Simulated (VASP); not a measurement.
# CoSi (P2_13) in VASP: a series of runs

The runs below take CoSi through single point, relaxation of cell and atoms, with r2SCAN, PBE.

Program: VASP 6.6.1. These are calculated values, not measurements. Logs are shortened: lines on timing, memory, paths and dates and some standing lists are left out, and cuts for length are marked.

### 1 The cell of the first run

It takes space group P2_13 (No. 198, cubic). Conventional cell: a = 4.431 Å, b = 4.431 Å, c = 4.431 Å, α = 90.00°, β = 90.00°, γ = 90.00°. Within 3.1 Å of Co (site symmetry 3) lie 7 Si at 2.31 to 2.43 Å and 6 Co at 2.72 Å. Si (site symmetry 3) has 7 Co at 2.31 to 2.43 Å and 6 Si at 2.74 Å within 3.1 Å.

### 2 Single point, r2SCAN

POSCAR reads:

```
CoSi
1.0
    4.4307234415      0.0000000000      0.0000000000
    0.0000000000      4.4307234415      0.0000000000
    0.0000000000      0.0000000000      4.4307234415
Co Si
4 4
Direct
    0.1447094016      0.1447094016      0.1447094016
    0.6447094016      0.3552905984      0.8552905984
    0.8552905984      0.6447094016      0.3552905984
    0.3552905984      0.8552905984      0.6447094016
    0.8431281249      0.8431281249      0.8431281249
    0.3431281249      0.6568718751      0.1568718751
    0.1568718751      0.3431281249      0.6568718751
    0.6568718751      0.1568718751      0.3431281249
```

INCAR.step1 reads:

```
SYSTEM = CoSi
  PREC = Accurate
  ENCUT = 520
  ISMEAR = 0
  SIGMA = 0.1
  LREAL = .FALSE.
  LASPH = .TRUE.
  NELM = 100
  NBANDS = 36
  GGA = PE
  ALGO = Normal
  EDIFF = 1E-4
  LWAVE = .TRUE.
  LCHARG = .FALSE.
```

INCAR.step2 reads:

```
SYSTEM = CoSi
  PREC = Accurate
  ENCUT = 520
  EDIFF = 1E-6
  ISMEAR = 0
  SIGMA = 0.1
  LREAL = .FALSE.
  LASPH = .TRUE.
  NELM = 100
  ALGO = Normal
  ISIF = 2
  LWAVE = .FALSE.
  LCHARG = .TRUE.
  METAGGA = R2SCAN
  LMIXTAU = .TRUE.
  LELF = .TRUE.
  LVHAR = .TRUE.
  NBANDS = 36
  ISTART = 1
```

KPOINTS reads:

```
Automatic mesh
0
G
  8 8 8
  0 0 0
```

Potentials or basis: VASP PAW PBE potentials, release 64 (Co, Si).

On the command line:

```bash
cat potpaw_PBE.64/Co/POTCAR potpaw_PBE.64/Si/POTCAR > POTCAR
cp INCAR.step1 INCAR
mpirun -np 1 vasp_std > vasp.out
cp INCAR.step2 INCAR
mpirun -np 1 vasp_std > vasp.out
```

OUTCAR:

```text
SYSTEM = CoSi
   PREC = Accurate
   ENCUT = 520
   EDIFF = 1E-6
   ISMEAR = 0
   LREAL = .FALSE.
   LASPH = .TRUE.
   NELM = 100
   ISIF = 2
   METAGGA = R2SCAN
   ISTART = 1

 ion  position               nearest neighbor table
   1  0.145  0.145  0.145-   5 2.31   6 2.33   7 2.33   8 2.33   6 2.43   7 2.43   8 2.43   4 2.72
                             4 2.72   2 2.72   3 2.72   3 2.72   2 2.72
   2  0.645  0.355  0.855-   6 2.31   5 2.33   7 2.33   8 2.33   7 2.43   8 2.43   5 2.43   3 2.72
                             3 2.72   4 2.72   4 2.72   1 2.72   1 2.72
   3  0.855  0.645  0.355-   7 2.31   6 2.33   5 2.33   8 2.33   8 2.43   5 2.43   6 2.43   2 2.72
                             2 2.72   4 2.72   1 2.72   4 2.72   1 2.72
   4  0.355  0.855  0.645-   8 2.31   6 2.33   7 2.33   5 2.33   6 2.43   7 2.43   5 2.43   1 2.72
                             1 2.72   2 2.72   3 2.72   3 2.72   2 2.72
   5  0.843  0.843  0.843-   1 2.31   2 2.33   3 2.33   4 2.33   2 2.43   3 2.43   4 2.43   6 2.74
                             7 2.74   7 2.74   6 2.74   8 2.74   8 2.74
   6  0.343  0.657  0.157-   2 2.31   1 2.33   3 2.33   4 2.33   3 2.43   4 2.43   1 2.43   5 2.74
                             8 2.74   8 2.74   5 2.74   7 2.74   7 2.74
   7  0.157  0.343  0.657-   3 2.31   2 2.33   1 2.33   4 2.33   4 2.43   1 2.43   2 2.43   5 2.74
                             5 2.74   8 2.74   8 2.74   6 2.74   6 2.74
   8  0.657  0.157  0.343-   4 2.31   2 2.33   3 2.33   1 2.33   2 2.43   3 2.43   1 2.43   6 2.74
                             6 2.74   7 2.74   7 2.74   5 2.74   5 2.74

  LATTYP: Found a simple cubic cell.
 ALAT       =     4.4307234415

  Lattice vectors:

 A1 = (   4.4307234415,   0.0000000000,   0.0000000000)
 A2 = (   0.0000000000,   4.4307234415,   0.0000000000)
 A3 = (   0.0000000000,   0.0000000000,   4.4307234415)

Analysis of symmetry for initial positions (statically):
=====================================================================
 Subroutine PRICEL returns:
 Original cell was already a primitive cell.

 Routine SETGRP: Setting up the symmetry group for a
 simple cubic supercell.

 Subroutine GETGRP returns: Found 12 space group operations
 (whereof  3 operations were pure point group operations)
 out of a pool of 48 trial point group operations.

The static configuration has the point symmetry C_3 .
 The point group associated with its full space group is T   .

Analysis of symmetry for dynamics (positions and initial velocities):
=====================================================================
 Subroutine PRICEL returns:
 Original cell was already a primitive cell.

 Routine SETGRP: Setting up the symmetry group for a
 simple cubic supercell.

 Subroutine GETGRP returns: Found 12 space group operations
 (whereof  3 operations were pure point group operations)
 out of a pool of 48 trial point group operations.

The dynamic configuration has the point symmetry C_3 .
[... 121 lines left out ...]
   TEBEG  =    0.0;   TEEND  =   0.0 temperature during run
   PSTRESS=    0.0 pullay stress
   NELECT =      52.0000    total number of electrons
   NUPDOWN=      -1.0000    fix difference up-down
   EMIN   =  10.00;   EMAX   =-10.00  energy-range for DOS
   EFERMI =   0.00;   METHOD = LEGACY
   ISMEAR =     0;   SIGMA  =   0.10  broadening in eV -4-tet -1-fermi 0-gaus
   EFERMI_NEDOS =   21; number of points for ismear=-14 and -15
   IALGO  =     38    algorithm
   IMIX   =      4    mixing-type and parameters
     AMIX     =   0.40;   BMIX     =  1.00
     AMIX_MAG =   1.60;   BMIX_MAG =  1.00
  volume/ion in A,a.u.               =      10.87        73.37
  Fermi-wavevector in a.u.,A,eV,Ry     =   1.379118  2.606154 25.877810  1.901965
  Thomas-Fermi vector in A             =   2.504117
   LORBIT       =      0    0 simple, 1 ext, 2 COOP (PROOUT), +10 PAW based schemes
   METAGGA = R2SCAN    functional components
   LHFCALC =     F    Hartree Fock is set to
   AEXX    =    0.0000 exact exchange contribution
   IVDW    =     0    specifies the selected vdW correction
   LEPSILON=     F    determine dielectric tensor
   LRPA    =     F    only Hartree local field effects (RPA)
 non-spin polarized calculation
 Gauss-broadening in eV      SIGMA  =   0.10
  energy-cutoff  :      520.00
  volume of cell :       86.98
 maximum number of plane-waves:      2360
 NGX is ok and might be reduce to    36
   NGX = 17   NGY = 17   NGZ = 17

 number of electron      52.0000004 magnetization

 Free energy of the ion-electron system (eV)
  ---------------------------------------------------
  ext. energy  EPLUGINS =         0.00000000
  ---------------------------------------------------
  free energy    TOTEN  =       -91.90230817 eV

  energy without entropy =      -91.89612613  energy(sigma->0) =      -91.89921715

 E-fermi :  12.0511     XC(G=0): -13.9043

 val. band max:       12.0456204195   @ k =   0.5000   0.5000   0.3750
 cond. band min:      12.1865885513   @ k =   0.3750   0.3750   0.3750
 fundamental gap:      0.1409681318
 Fermi energy:        12.0510889107

 k-point     1 :       0.0000    0.0000    0.0000
  band No.  band energies     occupation
      1      -2.3963      2.00000
      2       3.4290      2.00000
      3       3.4290      2.00000
      4       3.4290      2.00000
      5       6.2073      2.00000
      6       6.2073      2.00000
[... 925 lines left out ...]
     35      17.1287      0.00000
     36      18.0263      0.00000

 [... further k-points ...]
[... 5 lines left out ...]
  --------------------------------------------------------------------------------------
  -------------------------------------------------------------------------------------
  Total       -4.0022856     -4.0022856     -4.0022856      0.0000000     -0.0000000      0.0000000
  in kB      -73.7215963    -73.7215963    -73.7215963      0.0000000     -0.0000000      0.0000000
  external PRESSURE =     -73.7215963 kB  Pullay stress =       0.0000000 kB

 VOLUME and BASIS-vectors are now :
 -----------------------------------------------------------------------------
  energy-cutoff  :      520.00
  volume of cell :       86.98
      direct lattice vectors                 reciprocal lattice vectors
     4.430723441  0.000000000  0.000000000     0.225696777  0.000000000  0.000000000
     0.000000000  4.430723441  0.000000000     0.000000000  0.225696777  0.000000000
     0.000000000  0.000000000  4.430723441     0.000000000  0.000000000  0.225696777

 POSITION                                       TOTAL-FORCE (eV/Angst)
 -----------------------------------------------------------------------------------
      0.64117      0.64117      0.64117        -0.006713     -0.006713     -0.006713
      2.85653      1.57419      3.78956        -0.006713      0.006713      0.006713
      3.78956      2.85653      1.57419         0.006713     -0.006713      0.006713
      1.57419      3.78956      2.85653         0.006713      0.006713     -0.006713
      3.73567      3.73567      3.73567         0.002968      0.002968      0.002968
      1.52031      2.91042      0.69506         0.002968     -0.002968     -0.002968
      0.69506      1.52031      2.91042        -0.002968      0.002968     -0.002968
      2.91042      0.69506      1.52031        -0.002968     -0.002968      0.002968
 -----------------------------------------------------------------------------------
    total drift:                               -0.000000     -0.000000      0.000000

  FREE ENERGIE OF THE ION-ELECTRON SYSTEM (eV)
  ---------------------------------------------------
  free  energy   TOTEN  =       -91.9023081675 eV

  energy  without entropy=      -91.8961261281  energy(sigma->0) =      -91.89921715
```

OSZICAR.step1:

```text
N       E                     dE             d eps       ncg     rms          rms(c)
DAV:   1     0.355446951092E+03    0.35545E+03   -0.22161E+04  3240   0.167E+03
DAV:   2    -0.308940153449E+02   -0.38634E+03   -0.36852E+03  3240   0.362E+02
DAV:   3    -0.594579067679E+02   -0.28564E+02   -0.27205E+02  3536   0.119E+02
DAV:   4    -0.606338777934E+02   -0.11760E+01   -0.11616E+01  4168   0.218E+01
DAV:   5    -0.606791155916E+02   -0.45238E-01   -0.45182E-01  4172   0.413E+00    0.275E+01
DAV:   6    -0.668241878567E+02   -0.61451E+01   -0.11066E+02  4240   0.133E+02    0.278E+01
DAV:   7    -0.546788929031E+02    0.12145E+02   -0.47820E+01  3736   0.970E+01    0.720E+00
DAV:   8    -0.548512779689E+02   -0.17239E+00   -0.40340E+00  3636   0.101E+01    0.293E+00
DAV:   9    -0.547560297217E+02    0.95248E-01   -0.24383E-01  4616   0.599E+00    0.946E-01
DAV:  10    -0.547523857325E+02    0.36440E-02   -0.17524E-02  3720   0.847E-01    0.310E-01
DAV:  11    -0.547514100154E+02    0.97572E-03   -0.22772E-03  5052   0.535E-01    0.104E-01
DAV:  12    -0.547513489155E+02    0.61100E-04   -0.16494E-04  2148   0.141E-01
   1 F= -.54751349E+02 E0= -.54747907E+02  d E =-.688464E-02
```

It took 11 min on 1 thread of Intel Xeon 8259CL, shared host; peak memory 0.28 GiB.

Results:

| Property | Result |
| --- | --- |
| Free energy | -91.9023 eV |
| Pressure | -7.4 GPa |
| Largest force | 0.012 eV/Å |
| Band gap on the k mesh | zero (bands 26 and 27 overlap by 0.20 eV) |

Forces on the atoms (eV/Å):
```
Co  -0.007 -0.007 -0.007
Co  -0.007  0.007  0.007
Co   0.007 -0.007  0.007
Co   0.007  0.007 -0.007
Si   0.003  0.003  0.003
Si   0.003 -0.003 -0.003
Si  -0.003  0.003 -0.003
Si  -0.003 -0.003  0.003
```

Caveat: the cell stands under tension; the PAW data sets were made with another functional, which shifts forces and pressure a little; the run has no spin polarisation. Spin polarisation is off, so any magnetic state and its effect on volume and gap are missing.

### 3 Relaxation of cell and atoms, PBE

INCAR reads:

```
SYSTEM = CoSi
PREC = Accurate
ENCUT = 600
EDIFF = 1E-6
ISMEAR = 0
SIGMA = 0.1
LREAL = .FALSE.
LASPH = .TRUE.
NELM = 60
ALGO = Normal
ISIF = 3
LWAVE = .FALSE.
LCHARG = .FALSE.
GGA = PE
IBRION = 2
NSW = 100
EDIFFG = -0.01
```

KPOINTS is that of step 2.

POSCAR reads:

```
CoSi
1.0
    4.4305797727      0.0000000000      0.0000000000
    0.0000000000      4.4305797727      0.0000000000
    0.0000000000      0.0000000000      4.4305797727
Co Si
4 4
Direct
    0.1446298847      0.1446298847      0.1446298847
    0.6446298847      0.3553701153      0.8553701153
    0.8553701153      0.6446298847      0.3553701153
    0.3553701153      0.8553701153      0.6446298847
    0.8431224862      0.8431224862      0.8431224862
    0.3431224862      0.6568775138      0.1568775138
    0.1568775138      0.3431224862      0.6568775138
    0.6568775138      0.1568775138      0.3431224862
```

Potentials or basis: VASP PAW PBE potentials, release 64 (Co, Si).

On the command line:

```bash
cat potpaw_PBE.64/Co/POTCAR potpaw_PBE.64/Si/POTCAR > POTCAR
mpirun -np 1 vasp_std > vasp.out
```

Wall time 8.2 min (1 thread of Intel Xeon 8259CL, shared host); peak memory 0.29 GiB.

Results (log left out):

| Quantity | Value |
| --- | --- |
| Free energy | -54.7508 eV |
| Relaxed volume | 10.86 Å³/atom |
| Relaxed cell | a = 4.429 Å, b = 4.429 Å, c = 4.429 Å, α = 90.00°, β = 90.00°, γ = 90.00° |
| Space group after relaxing (to 0.1 Å) | P2_13 (No. 198) |
| Energy gained by relaxing | 0.0 meV/atom |
| Ionic steps | 4 |
| Pressure after relaxing | 0.1 GPa |
| Largest force after relaxing | 0.004 eV/Å |
| Band gap on the k mesh | zero (bands 26 and 27 overlap by 0.21 eV) |

Forces in eV/Å, atoms in the order of the input:
```
Co   0.002  0.002  0.002
Co   0.002 -0.002 -0.002
Co  -0.002  0.002 -0.002
Co  -0.002 -0.002  0.002
Si   0.000  0.000  0.000
Si   0.000  0.000  0.000
Si   0.000  0.000  0.000
Si   0.000  0.000  0.000
```

The path:
| step | energy change (eV) | largest force (eV/Å) | pressure (GPa) | volume (Å³) |
| --- | --- | --- | --- | --- |
| 1 | 0.0000 | 0.0248 | -0.08 | 86.97 |
| 2 | -0.0001 | 0.0182 | 0.04 | 86.91 |
| 3 | -0.0001 | 0.0114 | 0.18 | 86.84 |
| 4 | -0.0002 | 0.0039 | 0.14 | 86.87 |

Final structure:
```cif
data_structure
_symmetry_space_group_name_H-M 'P 1'
_symmetry_Int_Tables_number 1
_cell_length_a 4.4288
_cell_length_b 4.4288
_cell_length_c 4.4288
_cell_angle_alpha 90.000
_cell_angle_beta 90.000
_cell_angle_gamma 90.000
_cell_volume 86.87
loop_
_atom_site_label
_atom_site_type_symbol
_atom_site_fract_x
_atom_site_fract_y
_atom_site_fract_z
_atom_site_occupancy
Co1 Co 0.14505 0.14505 0.14505 1
Co2 Co 0.64505 0.35495 0.85495 1
Co3 Co 0.85495 0.64505 0.35495 1
Co4 Co 0.35495 0.85495 0.64505 1
Si1 Si 0.84321 0.84321 0.84321 1
Si2 Si 0.34321 0.65679 0.15679 1
Si3 Si 0.15679 0.34321 0.65679 1
Si4 Si 0.65679 0.15679 0.34321 1
```

Levels at points of the mesh, in eV from the Fermi level:
```csv
k point,band 24,band 25,band 26,band 27,band 28,band 29
"(0.00, 0.00, 0.00)",-0.79,-0.02,-0.02,-0.02,2.48,2.48
"(0.50, 0.00, 0.00)",-0.66,-0.50,-0.50,0.99,0.99,1.48
"(0.50, 0.50, 0.00)",-1.01,-0.05,-0.05,0.57,0.57,1.99
"(0.50, 0.50, 0.50)",-1.23,-0.23,-0.23,-0.23,-0.23,5.40
```

Caveat: the run has no spin polarisation.
